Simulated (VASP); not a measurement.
# Mg (Im-3m) in VASP: further runs

Mg is run at these levels: LDA; tasks: relaxation of cell and atoms.

Everything below comes from runs of VASP 6.6.1. Logs are shortened: lines on timing, memory, paths and dates and some standing lists are left out, and cuts for length are marked.

**1. The cell of the first run**

It takes space group Im-3m (No. 229, cubic). The conventional cell has a = 3.276 Å, b = 3.276 Å, c = 3.276 Å, α = 90.00°, β = 90.00°, γ = 90.00°. Mg (site symmetry m-3m) has 14 Mg at 2.84 to 3.28 Å within 3.7 Å.

This isn't the form of Mg at room conditions, which is hcp.

**2. Relaxation of cell and atoms, LDA, target pressure 1e-06 GPa, at which the enthalpy is minimised**

The input, INCAR:

```
SYSTEM = Mg
ALGO = Normal
EDIFF = 1E-6
EDIFFG = -0.004
ENCUT = 600
GGA = CA
IBRION = 2
ISIF = 3
ISMEAR = 0
LASPH = .TRUE.
LCHARG = .FALSE.
LREAL = .FALSE.
LWAVE = .FALSE.
NELM = 80
NSW = 70
PREC = Accurate
PSTRESS = 9.999999999999999e-06
SIGMA = 0.1
```

The input, KPOINTS:

```
k-points
0
G
  20 20 20
  0 0 0
```

The input, POSCAR:

```
Mg
1.0
   -1.6378494654      1.6378494654      1.6378494654
    1.6378494654     -1.6378494654      1.6378494654
    1.6378494654      1.6378494654     -1.6378494654
Mg
1
Direct
    0.0000000000      0.0000000000      0.0000000000
```

Potentials or basis: VASP PAW LDA potentials, release 64 (Mg).

Started as:

```bash
$ cat potpaw_LDA.64/Mg/POTCAR > POTCAR
$ mpirun -np 1 vasp_std > vasp.out
```

OUTCAR:

```text
SYSTEM = Mg
   EDIFF = 1E-6
   EDIFFG = -0.004
   ENCUT = 600
   GGA = CA
   IBRION = 2
   ISIF = 3
   ISMEAR = 0
   LASPH = .TRUE.
   LREAL = .FALSE.
   NELM = 80
   NSW = 70
   PREC = Accurate
   PSTRESS = 9.999999999999999e-06

 ion  position               nearest neighbor table
   1  0.000  0.000  0.000-

  LATTYP: Found a body centered cubic cell.
 ALAT       =     3.2756989308

  Lattice vectors:

 A1 = (  -1.6378494654,   1.6378494654,   1.6378494654)
 A2 = (   1.6378494654,  -1.6378494654,   1.6378494654)
 A3 = (   1.6378494654,   1.6378494654,  -1.6378494654)

Analysis of symmetry for initial positions (statically):
=====================================================================
 Subroutine PRICEL returns:
 Original cell was already a primitive cell.

 Routine SETGRP: Setting up the symmetry group for a
 body centered cubic supercell.

 Subroutine GETGRP returns: Found 48 space group operations
 (whereof 48 operations were pure point group operations)
 out of a pool of 48 trial point group operations.

The static configuration has the point symmetry O_h .

Analysis of symmetry for dynamics (positions and initial velocities):
=====================================================================
 Subroutine PRICEL returns:
 Original cell was already a primitive cell.

 Routine SETGRP: Setting up the symmetry group for a
 body centered cubic supercell.

 Subroutine GETGRP returns: Found 48 space group operations
 (whereof 48 operations were pure point group operations)
 out of a pool of 48 trial point group operations.

The dynamic configuration has the point symmetry O_h .

 Subroutine INISYM returns: Found 48 space group operations
 (whereof 48 operations are pure point group operations),
 and found     1 'primitive' translations

----------------------------------------------------------------------------------------

                                     Primitive cell

  volume of cell :      17.5745

  direct lattice vectors                    reciprocal lattice vectors
    -1.637849465  1.637849465  1.637849465     0.000000000  0.305278361  0.305278361
     1.637849465 -1.637849465  1.637849465     0.305278361  0.000000000  0.305278361
     1.637849465  1.637849465 -1.637849465     0.305278361  0.305278361  0.000000000

  length of vectors
[... 97 lines left out ...]
   IALGO  =     38    algorithm
   IMIX   =      4    mixing-type and parameters
     AMIX     =   0.40;   BMIX     =  1.00
     AMIX_MAG =   1.60;   BMIX_MAG =  1.00
  volume/ion in A,a.u.               =      17.57       118.60
  Fermi-wavevector in a.u.,A,eV,Ry     =   0.793337  1.499189  8.563276  0.629383
  Thomas-Fermi vector in A             =   1.899252
   LORBIT       =      0    0 simple, 1 ext, 2 COOP (PROOUT), +10 PAW based schemes
   GGA     = CA    functional components
   LHFCALC =     F    Hartree Fock is set to
   AEXX    =    0.0000 exact exchange contribution
   IVDW    =     0    specifies the selected vdW correction
   LEPSILON=     F    determine dielectric tensor
   LRPA    =     F    only Hartree local field effects (RPA)
 conjugate gradient relaxation of ions
 non-spin polarized calculation
 Gauss-broadening in eV      SIGMA  =   0.10
  energy-cutoff  :      600.00
  volume of cell :       17.57
 maximum number of plane-waves:       604
   NGX = 11   NGY = 11   NGZ = 11

--------------------------------------- Ionic step        1  -------------------------------------------

 number of electron       2.0000000 magnetization

 Free energy of the ion-electron system (eV)
  ---------------------------------------------------
  ext. energy  EPLUGINS =         0.00000000
  ---------------------------------------------------
  free energy    TOTEN  =        -1.66557939 eV

  energy without entropy =       -1.66434211  energy(sigma->0) =       -1.66496075

------------------------ aborting loop because EDIFF is reached ----------------------------------------

  FORCE on cell =-STRESS in cart. coord.  units (eV):
  Direction    XX          YY          ZZ          XY          YZ          ZX
  --------------------------------------------------------------------------------------
  -------------------------------------------------------------------------------------
  Total        1.2832780      1.2832780      1.2832780     -0.0000000      0.0000000      0.0000000
  in kB      116.9901782    116.9901782    116.9901782     -0.0000000      0.0000000      0.0000000
  external PRESSURE =     116.9901682 kB  Pullay stress =       0.0000100 kB
[... 94 lines left out ...]
  energy  without entropy=       -1.7815470570  energy(sigma->0) =       -1.78248447

  enthalpy is  TOTEN    =        -1.7834217408 eV   P V=        0.0000001337

[... ionic steps 4 to 16 ...]

--------------------------------------- Ionic step       17  -------------------------------------------

 number of electron       2.0000000 magnetization

------------------------ aborting loop because EDIFF is reached ----------------------------------------
[... 69 lines left out ...]
--------------------------------------- Ionic step       19  -------------------------------------------

 number of electron       2.0000000 magnetization

 Free energy of the ion-electron system (eV)
  ---------------------------------------------------
  ext. energy  EPLUGINS =         0.00000000
  ---------------------------------------------------
  free energy    TOTEN  =        -1.78343204 eV

  energy without entropy =       -1.78156822  energy(sigma->0) =       -1.78250013

 E-fermi :   2.9093     XC(G=0):  -8.9172

 val. band max:        2.9062029344   @ k =  -0.4000  -0.4000   0.0500
 cond. band min:       2.9111822430   @ k =  -0.4000  -0.4500   0.0500
 fundamental gap:      0.0049793086
 Fermi energy:         2.9093210648

 k-point     1 :       0.0000    0.0000    0.0000
  band No.  band energies     occupation
      1      -4.3783      2.00000
      2      16.2749      0.00000
      3      16.2749      0.00000
      4      16.2749      0.00000
      5      18.4457      0.00000
[... 177 lines left out ...]
 k-point    24 :       0.2500    0.1000    0.0000
  band No.  band energies     occupation
      1      -2.0045      2.00000
      2       7.2500      0.00000
      3      10.5838      0.00000
      4      12.9599      0.00000
      5      15.3729      0.00000

 [... further k-points ...]

------------------------ aborting loop because EDIFF is reached ----------------------------------------

  FORCE on cell =-STRESS in cart. coord.  units (eV):
  Direction    XX          YY          ZZ          XY          YZ          ZX
  --------------------------------------------------------------------------------------
  -------------------------------------------------------------------------------------
  Total        0.0018672      0.0018672      0.0018672      0.0000000     -0.0000000      0.0000000
  in kB        0.1399751      0.1399751      0.1399751      0.0000000     -0.0000000      0.0000000
  external PRESSURE =       0.1399651 kB  Pullay stress =       0.0000100 kB
[... 20 lines left out ...]
  energy  without entropy=       -1.7815682208  energy(sigma->0) =       -1.78250013

  enthalpy is  TOTEN    =        -1.7834319106 eV   P V=        0.0000001334

 reached required accuracy - stopping structural energy minimisation
```

OSZICAR:

```text
N       E                     dE             d eps       ncg     rms          rms(c)
DAV:   1    -0.674644744040E+00   -0.67464E+00   -0.94354E+02  2775   0.320E+02
DAV:   2    -0.167716971392E+01   -0.10025E+01   -0.93787E+00  3250   0.188E+01
DAV:   3    -0.168200442960E+01   -0.48347E-02   -0.48336E-02  3600   0.150E+00
[... 79 lines left out ...]
DAV:   2    -0.178342923553E+01    0.58551E-08   -0.91373E-09  1315   0.795E-04
  18 F= -.17834291E+01 E0= -.17824990E+01  d E =-.580884E-05
       N       E                     dE             d eps       ncg     rms          rms(c)
DAV:   1    -0.178343206728E+01   -0.28259E-05   -0.10618E-05  3265   0.179E-02    0.106E-03
DAV:   2    -0.178343204396E+01    0.23324E-07   -0.39287E-08  1415   0.166E-03
  19 F= -.17834319E+01 E0= -.17825000E+01  d E =-.861717E-05
```

It took 42 s on 1 thread of Intel Xeon Platinum 8488C (Sapphire Rapids), shared host; peak memory 0.15 GiB.

Results:

* Free energy: -1.7834 eV
* Relaxed volume: 21.37 Å³/atom
* Relaxed cell: a = 3.028 Å, b = 3.028 Å, c = 3.028 Å, α = 109.47°, β = 109.47°, γ = 109.47°
* Space group after relaxing (to 0.1 Å): Im-3m (No. 229)
* Energy change on relaxing (the run minimises the enthalpy): -117.9 meV/atom
* Ionic steps: 19
* Pressure after relaxing: 0.0 GPa
* Band gap on the k mesh: zero (bands 1 and 2 overlap by 4.96 eV)

The path:
```
step  energy change (eV)  largest force (eV/Å)  pressure (GPa)  volume (Å³)
   1              0.0000                0.0000           11.70        17.57
   2             -0.1172                0.0000            0.65        21.04
   3             -0.1178                0.0000           -0.08        21.42
   4             -0.1178                0.0000            0.07        21.34
   5             -0.1178                0.0000            0.07        21.34
   6             -0.1178                0.0000            0.07        21.34
   7             -0.1178                0.0000            0.07        21.34
   8             -0.1178                0.0000            0.07        21.34
   9             -0.1178                0.0000            0.07        21.34
  10             -0.1178                0.0000            0.07        21.34
  11             -0.1178                0.0000            0.07        21.34
  12             -0.1178                0.0000            0.07        21.34
  13             -0.1178                0.0000            0.07        21.34
  14             -0.1178                0.0000            0.07        21.34
  15             -0.1178                0.0000            0.07        21.34
  16             -0.1178                0.0000            0.07        21.34
  17             -0.1178                0.0000            0.06        21.35
  18             -0.1178                0.0000            0.04        21.36
  19             -0.1179                0.0000            0.01        21.37
```

Final structure:
```
Mg
1.0
    -1.74821    1.74821    1.74821
     1.74821   -1.74821    1.74821
     1.74821    1.74821   -1.74821
Mg
1
Cartesian
  1.7482 -1.7482 1.7482
```

Caveat: the cell is relaxed towards a set pressure, so the run minimises the enthalpy, not the energy; the volume moved by over 15 % at a fixed basis, so the end points are rough.

**3. Relaxation of cell and atoms, LDA, target pressure 1e-06 GPa, at which the enthalpy is minimised**

This run uses another cell than the first one, of 21.56 Å³/atom.

The input, INCAR:

```
PREC = Accurate ; ENCUT = 600
EDIFF = 1E-7 ; ISMEAR = 0
SIGMA = 0.1 ; LREAL = F
LASPH = T ; NELM = 100
ALGO = Normal ; ISIF = 3
LWAVE = F ; LCHARG = F
GGA = CA ; IBRION = 2
NSW = 70 ; EDIFFG = -0.004
PSTRESS = 9.999999999999999e-06
```

The input, KPOINTS:

```
regular mesh
0
Gamma
  20 20 20
```

The input, POSCAR:

```
Mg
1.0
   -1.7533115194      1.7533115194      1.7533115194
    1.7533115194     -1.7533115194      1.7533115194
    1.7533115194      1.7533115194     -1.7533115194
Mg
1
Direct
    0.0000000000      0.0000000000      0.0000000000
```

Potentials or basis: VASP PAW LDA potentials, release 64 (Mg).

Started as:

```bash
$ cat potpaw_LDA.64/Mg/POTCAR > POTCAR
$ mpirun -np 1 vasp_std > vasp.out
```

OUTCAR:

```text
PREC = Accurate
   ENCUT = 600
   EDIFF = 1E-7
   ISMEAR = 0
   LREAL = F
   LASPH = T
   NELM = 100
   ISIF = 3
   GGA = CA
   IBRION = 2
   NSW = 70
   EDIFFG = -0.004
   PSTRESS = 9.999999999999999e-06

 ion  position               nearest neighbor table
   1  0.000  0.000  0.000-

  LATTYP: Found a body centered cubic cell.
 ALAT       =     3.5066230388

  Lattice vectors:

 A1 = (  -1.7533115194,   1.7533115194,   1.7533115194)
 A2 = (   1.7533115194,  -1.7533115194,   1.7533115194)
 A3 = (   1.7533115194,   1.7533115194,  -1.7533115194)

Analysis of symmetry for initial positions (statically):
=====================================================================
 Subroutine PRICEL returns:
 Original cell was already a primitive cell.

 Routine SETGRP: Setting up the symmetry group for a
 body centered cubic supercell.

 Subroutine GETGRP returns: Found 48 space group operations
 (whereof 48 operations were pure point group operations)
 out of a pool of 48 trial point group operations.

The static configuration has the point symmetry O_h .

Analysis of symmetry for dynamics (positions and initial velocities):
=====================================================================
 Subroutine PRICEL returns:
 Original cell was already a primitive cell.

 Routine SETGRP: Setting up the symmetry group for a
 body centered cubic supercell.

 Subroutine GETGRP returns: Found 48 space group operations
 (whereof 48 operations were pure point group operations)
 out of a pool of 48 trial point group operations.

The dynamic configuration has the point symmetry O_h .

[... 118 lines left out ...]
  Fermi-wavevector in a.u.,A,eV,Ry     =   0.741092  1.400462  7.472566  0.549218
  Thomas-Fermi vector in A             =   1.835651
   LORBIT       =      0    0 simple, 1 ext, 2 COOP (PROOUT), +10 PAW based schemes
   GGA     = CA    functional components
   LHFCALC =     F    Hartree Fock is set to
   AEXX    =    0.0000 exact exchange contribution
   IVDW    =     0    specifies the selected vdW correction
   LEPSILON=     F    determine dielectric tensor
   LRPA    =     F    only Hartree local field effects (RPA)
 conjugate gradient relaxation of ions
 non-spin polarized calculation
 Gauss-broadening in eV      SIGMA  =   0.10
  energy-cutoff  :      600.00
  volume of cell :       21.56
 maximum number of plane-waves:       736
   NGX = 13   NGY = 13   NGZ = 13

--------------------------------------- Ionic step        1  -------------------------------------------

 number of electron       2.0000000 magnetization

 Free energy of the ion-electron system (eV)
  ---------------------------------------------------
  ext. energy  EPLUGINS =         0.00000000
  ---------------------------------------------------
  free energy    TOTEN  =        -1.78331074 eV

  energy without entropy =       -1.78140460  energy(sigma->0) =       -1.78235767

------------------------ aborting loop because EDIFF is reached ----------------------------------------

  FORCE on cell =-STRESS in cart. coord.  units (eV):
  Direction    XX          YY          ZZ          XY          YZ          ZX
  --------------------------------------------------------------------------------------
  -------------------------------------------------------------------------------------
  Total       -0.0445451     -0.0445451     -0.0445451     -0.0000000      0.0000000      0.0000000
  in kB       -3.3103471     -3.3103471     -3.3103471     -0.0000000      0.0000000      0.0000000
  external PRESSURE =      -3.3103571 kB  Pullay stress =       0.0000100 kB
[... 61 lines left out ...]
--------------------------------------- Ionic step        3  -------------------------------------------

 number of electron       2.0000000 magnetization

 Free energy of the ion-electron system (eV)
  ---------------------------------------------------
  ext. energy  EPLUGINS =         0.00000000
  ---------------------------------------------------
  free energy    TOTEN  =        -1.78349839 eV

  energy without entropy =       -1.78163320  energy(sigma->0) =       -1.78256579

 E-fermi :   2.9075     XC(G=0):  -8.9162

 val. band max:        2.9043176370   @ k =  -0.4000  -0.4000   0.0500
 cond. band min:       2.9093549092   @ k =  -0.4000  -0.4500   0.0500
 fundamental gap:      0.0050372722
 Fermi energy:         2.9075374529

 k-point     1 :       0.0000    0.0000    0.0000
  band No.  band energies     occupation
      1      -4.3786      2.00000
      2      16.2711      0.00000
      3      16.2711      0.00000
      4      16.2711      0.00000
      5      18.4415      0.00000
[... 177 lines left out ...]
 k-point    24 :       0.2500    0.1000    0.0000
  band No.  band energies     occupation
      1      -2.0053      2.00000
      2       7.2475      0.00000
      3      10.5806      0.00000
      4      12.9559      0.00000
      5      15.3689      0.00000

 [... further k-points ...]

------------------------ aborting loop because EDIFF is reached ----------------------------------------

  FORCE on cell =-STRESS in cart. coord.  units (eV):
  Direction    XX          YY          ZZ          XY          YZ          ZX
  --------------------------------------------------------------------------------------
  -------------------------------------------------------------------------------------
  Total        0.0001841      0.0001841      0.0001841     -0.0000000     -0.0000000      0.0000000
  in kB        0.0137964      0.0137964      0.0137964     -0.0000000     -0.0000000      0.0000000
  external PRESSURE =       0.0137864 kB  Pullay stress =       0.0000100 kB
[... 20 lines left out ...]
  energy  without entropy=       -1.7816331965  energy(sigma->0) =       -1.78256579

  enthalpy is  TOTEN    =        -1.7834982582 eV   P V=        0.0000001334

 reached required accuracy - stopping structural energy minimisation
```

Wall time 14 s (1 thread of Intel Xeon Platinum 8488C (Sapphire Rapids), shared host); peak memory 0.16 GiB.

What came out:

```
Free energy                                                : -1.7835 eV
Relaxed volume                                             : 21.38 Å³/atom
Relaxed cell                                               : a = 3.028 Å, b = 3.028 Å, c = 3.028 Å, α = 109.47°, β = 109.47°, γ = 109.47°
Space group after relaxing (to 0.1 Å)                      : Im-3m (No. 229)
Energy change on relaxing (the run minimises the enthalpy) : -0.2 meV/atom
Ionic steps                                                : 3
Pressure after relaxing                                    : 0.0 GPa
Band gap on the k mesh                                     : zero (bands 1 and 2 overlap by 4.96 eV)
```

Step by step:
| step | energy change (eV) | largest force (eV/Å) | pressure (GPa) | volume (Å³) |
| --- | --- | --- | --- | --- |
| 1 | 0.0000 | 0.0000 | -0.33 | 21.56 |
| 2 | -0.0002 | 0.0000 | -0.08 | 21.42 |
| 3 | -0.0002 | 0.0000 | 0.00 | 21.38 |

Final structure:
```xyz
1
Lattice="-1.7484 1.7484 1.7484 1.7484 -1.7484 1.7484 1.7484 1.7484 -1.7484" Properties=species:S:1:pos:R:3 pbc="T T T"
Mg    0.0000    0.0000    0.0000
```

Caveat: the cell is relaxed towards a set pressure, so the run minimises the enthalpy, not the energy.
